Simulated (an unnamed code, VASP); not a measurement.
# Two plane-wave programs on As

Contents of POSCAR:

```
As
1.0
    1.8807968987      1.0858785957      3.5140619945
   -1.8807968987      1.0858785957      3.5140619945
    0.0000000000     -2.1717571915      3.5140619945
As
2
Direct
    0.2260000000      0.2260000000      0.2260000000
    0.7740000000      0.7740000000      0.7740000000
```

The input INCAR.step1:

```
ALGO = Normal
EDIFF = 1E-5
ENCUT = 520
GGA = PE
ISIF = 2
ISMEAR = -1
LASPH = T
LCHARG = F
LREAL = F
LWAVE = T
NBANDS = 12
NELM = 80
PREC = Accurate
SIGMA = 0.05
```

INCAR.step2

```
AEXX = 0.25
ALGO = Normal
EDIFF = 1E-6
ENCUT = 520
GGA = PE
ISIF = 2
ISMEAR = -1
ISTART = 1
LASPH = T
LCHARG = F
LHFCALC = T
LREAL = F
LWAVE = F
NBANDS = 12
NELM = 80
PREC = Accurate
PRECFOCK = Normal
SIGMA = 0.05
```

The input KPOINTS:

```
k-points
0
Gamma
  6 6 6
```

File input:

```
crystal:
  lattice:
    - [1.8807968987, 1.0858785957, 3.5140619945]
    - [-1.8807968987, 1.0858785957, 3.5140619945]
    - [0.0, -2.1717571915, 3.5140619945]
  atoms:
    - { symbol: As, position: [0.226, 0.226, 0.226] }
    - { symbol: As, position: [0.774, 0.774, 0.774] }
hamiltonian:
  xc: pbe0
  pseudopotentials: { kind: paw }
kpoints:
  mp_grid: { grid: [6, 6, 6] }
scf:
  occupations: { method: fermi_dirac, width: 0.05 }
output:
  forces: true
  stress: true
  eigenvalues: true
```

Alike in both runs: task single point; functional PBE0; k mesh 6 × 6 × 6; occupations fermi-dirac, width 0.05 eV; no spin polarisation.

```csv
,VASP,unnamed code
version,VASP 6.6.1,unnamed code
potentials or method,"VASP PAW PBE potentials, release 64 (As)",unnamed-code PAW
plane-wave cutoff (eV),520,420
valence electrons in the cell,10,30
```

|  | VASP | unnamed code | unnamed code less VASP |
| --- | --- | --- | --- |
| gap on the k mesh at the Fermi level (eV) | none | none | - |
| pressure (GPa) | 0.4 | 0.8 | +0.36 |
| traceless stress, the component that is largest in VASP (GPa) | 0.30 | 0.27 | -0.031 |
| rms of the force components (eV/Å) | 0.007 | 0.004 | -0.0032 |

Atom by atom the forces differ by 0.003 eV/Å (rms over components). A gap of «none» marks a metal or a gap that the smearing closes. VASP's potentials hold 10 valence electrons a cell and the unnamed code's 30, so a difference there can come from the potentials and not from the codes.

Time and hardware:

|  | VASP | unnamed code |
| --- | --- | --- |
| wall time | not given | 37 s |
| run on | 1 core | 2 threads |
| processor | Intel Xeon 8259CL | AMD EPYC 7R13 (Zen 3) |
| GPUs | none | 1 NVIDIA H100 GPU |
| launch command | `mpirun -np 1 vasp_std > vasp.out` | not recorded |

Each time is that of a single run on a shared host, so it is rough. A run may also have computed things that aren't shown. The unnamed code was a development build.
